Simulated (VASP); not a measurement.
# ZrHSe2 in VASP: a series of runs

The runs below take ZrHSe2 through single point, with PBE+D3(BJ).

All numbers are computed with VASP 6.6.1; they aren't measurements. Logs are shortened: lines on timing, memory, paths and dates and some standing lists are left out, and cuts for length are marked.

## (1) The cell of the first run

The cell holds a slab with vacuum, 4 atoms: a = 3.755 Å, b = 3.755 Å, c = 20.188 Å, α = 90.00°, β = 90.00°, γ = 120.00°.

## (2) Single point, PBE+D3(BJ), collinear spin

File INCAR:

```
SYSTEM = ZrHSe2
  PREC = Accurate
  ENCUT = 400
  EDIFF = 1E-6
  ISMEAR = 0
  SIGMA = 0.05
  LREAL = .False.
  LASPH = .True.
  NELM = 200
  ALGO = Normal
  ISIF = 2
  LWAVE = .False.
  LCHARG = .False.
  ISPIN = 2
  MAGMOM = 0 0 0 1
  LORBIT = 11
  LMAXMIX = 4
  LDIPOL = .True.
  IDIPOL = 3
  DIPOL = 0.5 0.5 0.318
  GGA = PE
  IVDW = 12
  NBANDS = 24
  GGA_COMPAT = .False.
  NELMDL = -8
```

File KPOINTS:

```
Automatic mesh
0
Gamma
  9 9 1
  0 0 0
```

File POSCAR:

```
ZrHSe2
1.0
    3.7545231123      0.0000000000      0.0000000000
   -1.8772615562      3.2515123944      0.0000000000
    0.0000000000      0.0000000000     20.1876597589
Se Zr H
2 1 1
Direct
    0.6666666667      0.3333333333      0.1981408468
    0.3333333333      0.6666666667      0.3560422478
    0.0000000000      0.0000000000      0.2770915473
    0.8333333333      0.6666666667      0.4387660514
```

Potentials or basis: VASP PAW PBE potentials, release 64 (Se, Zr_sv, H).

Run with:

```bash
$ cat potpaw_PBE.64/Se/POTCAR potpaw_PBE.64/Zr_sv/POTCAR potpaw_PBE.64/H/POTCAR > POTCAR
$ mpirun -np 1 vasp_std > vasp.out
```

OUTCAR:

```text
SYSTEM = ZrHSe2
   PREC = Accurate
   ENCUT = 400
   EDIFF = 1E-6
   ISMEAR = 0
   LREAL = .False.
   LASPH = .True.
   NELM = 200
   ISIF = 2
   ISPIN = 2
   LORBIT = 11
   GGA = PE
   IVDW = 12
   NELMDL = -8
 IVDW          = 12

 ion  position               nearest neighbor table
   1  0.667  0.333  0.198-   3 2.69   3 2.69   3 2.69
   2  0.333  0.667  0.356-   3 2.69   3 2.69   3 2.69
   3  0.000  0.000  0.277-   2 2.69   1 2.69   2 2.69   1 2.69   2 2.69   1 2.69
   4  0.833  0.667  0.439-

  LATTYP: Found a hexagonal cell.
 ALAT       =     3.7545231123
 C/A-ratio  =     5.3768905278

  Lattice vectors:

 A1 = (   3.7545231123,   0.0000000000,   0.0000000000)
 A2 = (  -1.8772615562,   3.2515123944,   0.0000000000)
 A3 = (   0.0000000000,   0.0000000000,  20.1876597589)

Analysis of symmetry for initial positions (statically):
=====================================================================
 Subroutine PRICEL returns:
 Original cell was already a primitive cell.

 Routine SETGRP: Setting up the symmetry group for a
 hexagonal supercell.

 Subroutine GETGRP returns: Found  2 space group operations
 (whereof  2 operations were pure point group operations)
 out of a pool of 24 trial point group operations.

The static configuration has the point symmetry C_1h.

Analysis of symmetry for dynamics (positions and initial velocities):
=====================================================================
 Subroutine PRICEL returns:
 Original cell was already a primitive cell.

 Routine SETGRP: Setting up the symmetry group for a
 hexagonal supercell.

 Subroutine GETGRP returns: Found  2 space group operations
 (whereof  2 operations were pure point group operations)
 out of a pool of 24 trial point group operations.

The dynamic configuration has the point symmetry C_1h.

Analysis of structural, dynamic, and magnetic symmetry:
=====================================================================
 Subroutine PRICEL returns:
 Original cell was already a primitive cell.

 Routine SETGRP: Setting up the symmetry group for a
 hexagonal supercell.

 Subroutine GETGRP returns: Found  2 space group operations
 (whereof  2 operations were pure point group operations)
 out of a pool of 24 trial point group operations.

The overall configuration has the point symmetry C_1h.

 Subroutine INISYM returns: Found  2 space group operations
 (whereof  2 operations are pure point group operations),
 and found     1 'primitive' translations

----------------------------------------------------------------------------------------

                                     Primitive cell

  volume of cell :     246.4485

  direct lattice vectors                    reciprocal lattice vectors
     3.754523112  0.000000000  0.000000000     0.266345411  0.153774595  0.000000000
    -1.877261556  3.251512394  0.000000000     0.000000000  0.307549189  0.000000000
     0.000000000  0.000000000 20.187659759     0.000000000  0.000000000  0.049535212

  length of vectors
     3.754523112  3.754523112 20.187659759     0.307549189  0.307549189  0.049535212

  position of ions in fractional coordinates (direct lattice)
     0.666666667  0.333333333  0.198140847
     0.333333333  0.666666667  0.356042248
     0.000000000  0.000000000  0.277091547
     0.833333333  0.666666667  0.438766051

  ion indices of the primitive-cell ions
   primitive index   ion index
                 1           1
                 2           2
                 3           3
                 4           4

----------------------------------------------------------------------------------------

 KPOINTS: Automatic mesh

Automatic generation of k-mesh.
 Grid dimensions read from file:
 generate k-points for:    9    9    1

 Generating k-lattice:

  Cartesian coordinates                     Fractional coordinates (reciprocal lattice)
     0.029593935  0.017086066  0.000000000     0.111111111 -0.000000000  0.000000000
     0.000000000  0.034172132  0.000000000     0.000000000  0.111111111  0.000000000
     0.000000000  0.000000000  0.049535212     0.000000000  0.000000000  1.000000000

  Length of vectors
     0.034172132  0.034172132  0.049535212

  Shift w.r.t. Gamma in fractional coordinates (k-lattice)
     0.000000000  0.000000000  0.000000000

 Subroutine IBZKPT returns following result:
 ===========================================

 Found     25 irreducible k-points:

 Following reciprocal coordinates:
            Coordinates               Weight
  0.000000  0.000000  0.000000      1.000000
  0.111111  0.000000  0.000000      4.000000
  0.000000  0.111111  0.000000      2.000000
  0.222222  0.000000  0.000000      4.000000
  0.000000  0.222222  0.000000      2.000000
  0.333333  0.000000  0.000000      4.000000
[... 16 lines left out ...]
 -0.222222 -0.444444  0.000000      4.000000
  0.444444  0.333333  0.000000      4.000000
   k-points           NKPTS =     25   k-points in BZ     NKDIM =     25   number of bands    NBANDS=     24
   number of dos      NEDOS =    301   number of ions     NIONS =      4
   total plane-waves  NPLWV =  80640
   dimension x,y,z NGX =    24 NGY =   24 NGZ =  140
   dimension x,y,z NGXF=    48 NGYF=   48 NGZF=  280
   ions per type =               2   1   1
   NGX,Y,Z   is equivalent  to a cutoff of  10.63, 10.63, 11.53 a.u.
   NGXF,Y,Z  is equivalent  to a cutoff of  21.25, 21.25, 23.06 a.u.
 SYSTEM =  ZrHSe2
   PREC   = accura    normal or accurate (medium, high low for compatibility)
   ISTART =      0    job   : 0-new  1-cont  2-samecut
   ICHARG =      2    charge: 1-file 2-atom 10-const
   ISPIN  =      2    spin polarized calculation?
   LNONCOLLINEAR =      F non collinear calculations
   LSORBIT =      F    spin-orbit coupling
   LASPH  =      T    aspherical Exc in radial PAW
   ENCUT  =  400.0 eV  29.40 Ry    5.42 a.u.   6.12  6.12 32.92*2*pi/ulx,y,z
   NELM   =    200;   NELMIN=  2; NELMDL= -8     # of ELM steps
   EDIFF  = 0.1E-05   stopping-criterion for ELM
   LREAL  =      F    real-space projection
   EDIFFG = 0.1E-04   stopping-criterion for IOM
   NSW    =      0    number of steps for IOM
   IBRION =     -1    ionic relax: 0-MD 1-quasi-New 2-CG
   NFREE  =      0    steps in history (QN), initial steepest desc. (CG)
   ISIF   =      2    stress and relaxation
   ISYM   =      2    0-nonsym 1-usesym 2-fastsym
   POTIM  = 0.5000    time-step for ionic-motion
   TEBEG  =    0.0;   TEEND  =   0.0 temperature during run
   PSTRESS=    0.0 pullay stress
   NELECT =      25.0000    total number of electrons
   NUPDOWN=      -1.0000    fix difference up-down
   EMIN   =  10.00;   EMAX   =-10.00  energy-range for DOS
   EFERMI =   0.00;   METHOD = LEGACY
   ISMEAR =     0;   SIGMA  =   0.05  broadening in eV -4-tet -1-fermi 0-gaus
   EFERMI_NEDOS =   21; number of points for ismear=-14 and -15
   IALGO  =     38    algorithm
   IMIX   =      4    mixing-type and parameters
     AMIX     =   0.40;   BMIX     =  1.00
     AMIX_MAG =   1.60;   BMIX_MAG =  1.00
  volume/ion in A,a.u.               =      61.61       415.78
  Fermi-wavevector in a.u.,A,eV,Ry     =   0.763507  1.442818  7.931411  0.582942
  Thomas-Fermi vector in A             =   1.863203
   LORBIT       =     11    0 simple, 1 ext, 2 COOP (PROOUT), +10 PAW based schemes
   GGA     = PE    functional components
   LHFCALC =     F    Hartree Fock is set to
   AEXX    =    0.0000 exact exchange contribution
   IVDW    =    12    specifies the selected vdW correction
   LEPSILON=     F    determine dielectric tensor
   LRPA    =     F    only Hartree local field effects (RPA)
 spin polarized calculation
 Gauss-broadening in eV      SIGMA  =   0.05
  energy-cutoff  :      400.00
  volume of cell :      246.45
 maximum number of plane-waves:      4524
   NGX = 13   NGY = 13   NGZ = 65

 dipolmoment           0.000000      0.000000     -0.003451 electrons x Angstroem

 number of electron      25.0000000 magnetization       0.9999885

 dipolmoment           0.000000      0.000000      0.020440 electrons x Angstroem

 Free energy of the ion-electron system (eV)
  ---------------------------------------------------
  ext. energy  EPLUGINS =         0.00000000
  ---------------------------------------------------
  free energy    TOTEN  =       -20.69582816 eV

  energy without entropy =      -20.69582653  energy(sigma->0) =      -20.69582734

 E-fermi :  -2.2665     XC(G=0):  -3.6766

 val. band max:       -2.3899069574   @ k =   0.0000   0.1111   0.0000
 cond. band min:      -2.1363748581   @ k =   0.4444   0.0000   0.0000
 fundamental gap:      0.2535320993
 Fermi energy:        -2.2665136193

 spin component 1

 k-point     1 :       0.0000    0.0000    0.0000
  band No.  band energies     occupation
      1     -51.9289      1.00000
      2     -29.9930      1.00000
      3     -29.8716      1.00000
      4     -29.8702      1.00000
      5     -15.6427      1.00000
      6     -14.7414      1.00000
[... 16 lines left out ...]
     23       4.0529      0.00000
     24       5.1214      0.00000

 k-point     2 :       0.1111    0.0000    0.0000
  band No.  band energies     occupation
      1     -51.9273      1.00000
      2     -29.9874      1.00000
      3     -29.8954      1.00000
      4     -29.8757      1.00000
      5     -15.5320      1.00000
      6     -14.7299      1.00000
[... 16 lines left out ...]
     23       4.3102      0.00000
     24       5.1869      0.00000
[... 565 lines left out ...]
     23       6.3501      0.00000
     24       6.5152      0.00000

 k-point    24 :       0.4444    0.3333    0.0000
  band No.  band energies     occupation
      1     -51.9140      1.00000
      2     -30.0408      1.00000
      3     -29.9638      1.00000
      4     -29.9410      1.00000
      5     -14.6715      1.00000
      6     -14.4488      1.00000
[... 16 lines left out ...]
     23       6.0598      0.00000
     24       6.4878      0.00000

 [... further k-points ...]

 spin component 2

 k-point     1 :       0.0000    0.0000    0.0000
  band No.  band energies     occupation
      1     -51.8667      1.00000
      2     -29.9196      1.00000
      3     -29.8019      1.00000
      4     -29.7915      1.00000
      5     -15.6025      1.00000
      6     -14.7125      1.00000
[... 16 lines left out ...]
     23       4.2145      0.00000
     24       5.5703      0.00000

 k-point     2 :       0.1111    0.0000    0.0000
  band No.  band energies     occupation
      1     -51.8651      1.00000
      2     -29.9140      1.00000
      3     -29.8193      1.00000
      4     -29.8031      1.00000
      5     -15.4927      1.00000
      6     -14.7020      1.00000
[... 16 lines left out ...]
     23       4.4579      0.00000
     24       5.5971      0.00000
[... 565 lines left out ...]
     23       6.5580      0.00000
     24       6.6809      0.00000

 k-point    24 :       0.4444    0.3333    0.0000
  band No.  band energies     occupation
      1     -51.8519      1.00000
      2     -29.9614      1.00000
      3     -29.8955      1.00000
      4     -29.8652      1.00000
      5     -14.6459      1.00000
      6     -14.4272      1.00000
[... 16 lines left out ...]
     23       6.3913      0.00000
     24       6.7003      0.00000

 [... further k-points ...]

------------------------ aborting loop because EDIFF is reached ----------------------------------------

 vacuum level on the upper side and lower side of the slab       (xc-potential included)         0.045        -0.143

 Edisp (eV)   -0.91790

 E8    (eV) :    -0.4230

  FORCE on cell =-STRESS in cart. coord.  units (eV):
  Direction    XX          YY          ZZ          XY          YZ          ZX
  --------------------------------------------------------------------------------------
  -------------------------------------------------------------------------------------
  Total      -0.28263    -0.12361     0.19494     0.00000    -0.22456     0.00000
  in kB      -1.83741    -0.80356     1.26730     0.00000    -1.45988     0.00000
  external pressure =       -0.46 kB  Pullay stress =        0.00 kB

 VOLUME and BASIS-vectors are now :
 -----------------------------------------------------------------------------
  energy-cutoff  :      400.00
  volume of cell :      246.45
      direct lattice vectors                 reciprocal lattice vectors
     3.754523112  0.000000000  0.000000000     0.266345411  0.153774595  0.000000000
    -1.877261556  3.251512394  0.000000000     0.000000000  0.307549189  0.000000000
     0.000000000  0.000000000 20.187659759     0.000000000  0.000000000  0.049535212

 POSITION                                       TOTAL-FORCE (eV/Angst)
 -----------------------------------------------------------------------------------
      1.87726      1.08384      4.00000         0.000000     -0.021851     -0.002169
     -0.00000      2.16767      7.18766         0.000000     -0.038828      0.265339
      0.00000      0.00000      5.59383        -0.000000      0.121247     -0.221474
      1.87726      2.16767      8.85766         0.000000     -0.060567     -0.041696
 -----------------------------------------------------------------------------------
    total drift:                               -0.000000      0.000008      0.000085

  FREE ENERGIE OF THE ION-ELECTRON SYSTEM (eV)
  ---------------------------------------------------
  free  energy   TOTEN  =       -21.6137292621 eV

  energy  without entropy=      -21.6137276287  energy(sigma->0) =      -21.61372845

 vacuum level on the upper side and lower side of the slab         3.357         3.050

 total charge

# of ion       s       p       d       tot
------------------------------------------
    1        1.463   2.399   0.028   3.890
    2        1.468   2.379   0.033   3.880
    3        2.168   6.008   1.476   9.652
    4        0.386   0.002   0.000   0.388
--------------------------------------------------
tot          5.485  10.788   1.537  17.810

 magnetization (x)

# of ion       s       p       d       tot
------------------------------------------
    1        0.000   0.015   0.001   0.017
    2        0.015  -0.001   0.008   0.022
    3        0.003   0.003   0.092   0.098
    4        0.329   0.000   0.000   0.329
--------------------------------------------------
tot          0.347   0.017   0.101   0.466
```

Run time: 7.7 min. Hardware: 1 thread of Oxide Virtual Turin-like, shared host; peak memory 0.4 GiB.

Results:

| Item | Value |
| --- | --- |
| Free energy | -21.6137 eV |
| Largest force | 0.268 eV/Å |
| Band gap on the k mesh | 0.25 eV (least direct gap 0.65 eV) |
| Net moment | 1.00 μB per cell |
| Site moments | Se +0.02; Zr +0.10; H +0.33 μB |
| Valence electrons inside the program's atomic spheres | Se 3.89, 3.88; Zr 9.65; H 0.39 |
| Dispersion energy per atom | -0.229 eV |

Forces in eV/Å, atoms in the order of the input:
```
Se   0.000 -0.022 -0.002
Se   0.000 -0.039  0.265
Zr   0.000  0.121 -0.221
H    0.000 -0.061 -0.042
```

Levels at points of the mesh, in eV from the valence-band top:
Spin up:
| k point | band 10 | band 11 | band 12 | band 13 | band 14 | band 15 | band 16 | band 17 |
| --- | --- | --- | --- | --- | --- | --- | --- | --- |
| (0.00, 0.00, 0.00) | -2.61 | -0.20 | -0.16 | -0.06 | 0.95 | 0.96 | 1.66 | 4.27 |
Spin down:
| k point | band 8 | band 9 | band 10 | band 11 | band 12 | band 13 | band 14 | band 15 | band 16 | band 17 |
| --- | --- | --- | --- | --- | --- | --- | --- | --- | --- | --- |
| (0.00, 0.00, 0.00) | -2.62 | -2.61 | -1.76 | -0.19 | -0.14 | 1.03 | 1.05 | 1.34 | 2.52 | 4.33 |

## (3) Single point, PBE+D3(BJ), collinear spin

File INCAR:

```
SYSTEM = ZrHSe2
ALGO = Normal
DIPOL = 0.5 0.5 0.329
EDIFF = 1E-6
ENCUT = 400
GGA = PE
GGA_COMPAT = .False.
IDIPOL = 3
ISIF = 2
ISMEAR = 0
ISPIN = 2
IVDW = 12
LASPH = .True.
LCHARG = .False.
LDIPOL = .True.
LMAXMIX = 4
LORBIT = 11
LREAL = .False.
LWAVE = .False.
MAGMOM = 0 0 0 1
NBANDS = 24
NELM = 200
NELMDL = -8
PREC = Accurate
SIGMA = 0.05
```

File KPOINTS:

```
k-points
0
Gamma
  9 9 1
  0 0 0
```

POSCAR: that of step 2 with these lines changed.

```diff
@@ -11,2 +11,2 @@
     0.0000000000      0.0000000000      0.2770915473
-    0.8333333333      0.6666666667      0.4387660514
+    0.8333333333      0.6666666667      0.4833477419
```

Potentials or basis: VASP PAW PBE potentials, release 64 (Se, Zr_sv, H).

Run with:

```bash
$ cat potpaw_PBE.64/Se/POTCAR potpaw_PBE.64/Zr_sv/POTCAR potpaw_PBE.64/H/POTCAR > POTCAR
$ mpirun -np 1 vasp_std > vasp.out
```

Wall time 7.6 min (1 thread of Oxide Virtual Turin-like, shared host); peak memory 0.4 GiB.

The run converged. Its results:

```yaml
Free_energy: -21.5846 eV
Largest_force: 0.053 eV/Å
Band_gap_on_the_k_mesh: 0.40 eV (least direct gap 1.09 eV)
Net_moment: 1.00 μB per cell
Site_moments: Se +0.01; Zr +0.01; H +0.38 μB
Valence_electrons_inside_the_program's_atomic_spheres: Se 3.89; Zr 9.64; H 0.38
Dispersion_energy_per_atom: -0.221 eV
```

Forces in eV/Å, atoms in the order of the input:
```
Se   0.000  0.001 -0.014
Se   0.000  0.004  0.052
Zr   0.000  0.002 -0.004
H    0.000 -0.007 -0.034
```

Levels at points of the mesh, in eV from the valence-band top:
Spin up:
| k point | band 10 | band 11 | band 12 | band 13 | band 14 | band 15 | band 16 | band 17 |
| --- | --- | --- | --- | --- | --- | --- | --- | --- |
| (0.00, 0.00, 0.00) | -2.52 | -0.90 | -0.01 | 0.00 | 1.09 | 1.10 | 1.68 | 4.47 |
Spin down:
```tsv
k point	band 10	band 11	band 12	band 13	band 14	band 15
(0.00, 0.00, 0.00)	-1.35	0.00	0.00	1.11	1.11	1.52
```
